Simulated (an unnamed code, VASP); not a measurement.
# Sr3N: VASP beside the unnamed code

```
CELL_PARAMETERS angstrom
6.43450 0.00000 0.00000
0.00000 6.43450 0.00000
0.00000 0.00000 6.43450
ATOMIC_POSITIONS crystal
Sr 0.50000 0.25000 0.00000
Sr 0.50000 0.75000 0.00000
Sr 0.25000 0.00000 0.50000
Sr 0.75000 0.00000 0.50000
Sr 0.00000 0.50000 0.25000
Sr 0.00000 0.50000 0.75000
N 0.50000 0.50000 0.50000
N 0.00000 0.00000 0.00000
```

Change from the starting cell: species swapped into the Ti3Hg type (Pm-3n, No. 223).

Alike in both runs: task single point; functional PBE; k mesh 4 × 4 × 4; occupations gaussian, width 0.1 eV; collinear spin.

|  | VASP | unnamed code |
| --- | --- | --- |
| version | VASP 6.6.1 | unnamed code |
| potentials or method | VASP PAW PBE potentials, release 64 (Sr_sv, N) | scalar-relativistic, plane waves, PAW |
| plane-wave cutoff (eV) | 600 | 420 |
| valence electrons in the cell | 70 | 70 |

VASP gave:

| Item | Value |
| --- | --- |
| gap on the k mesh at the Fermi level (eV) | none |
| pressure (GPa) | -0.5 |
| net moment per atom (μB) | 0.66 |
| size of the moment on the site where the two differ most (μB) | 0.25 |

What did the unnamed code give for the same quantities?

gap on the k mesh at the Fermi level (eV): none; pressure (GPa): -0.6; net moment per atom (μB): 0.66; size of the moment on the site where the two differ most (μB): 0.36.

Site moments also hang on the region over which each program counts them. A gap of «none» marks a metal or a gap that the smearing closes.

Run times:

|  | VASP | unnamed code |
| --- | --- | --- |
| wall time | not given | 25 s |
| run on | 1 core | 1 thread |
| processor | Intel Xeon 8259CL | Intel Xeon at 2.8 GHz (Skylake/Cascade Lake) |
| launch command | `mpirun -np 1 vasp_std > vasp.out` | `dft run input.yaml --threads 1 --pin off --max-ram 2560MiB --backend cpu --events-out ev --progress --plain --runs-dir out` |

Each run was timed once on a shared host, so it is rough. A time includes anything else that the run computed. The unnamed code was a development build. These times show the scale of the cost.
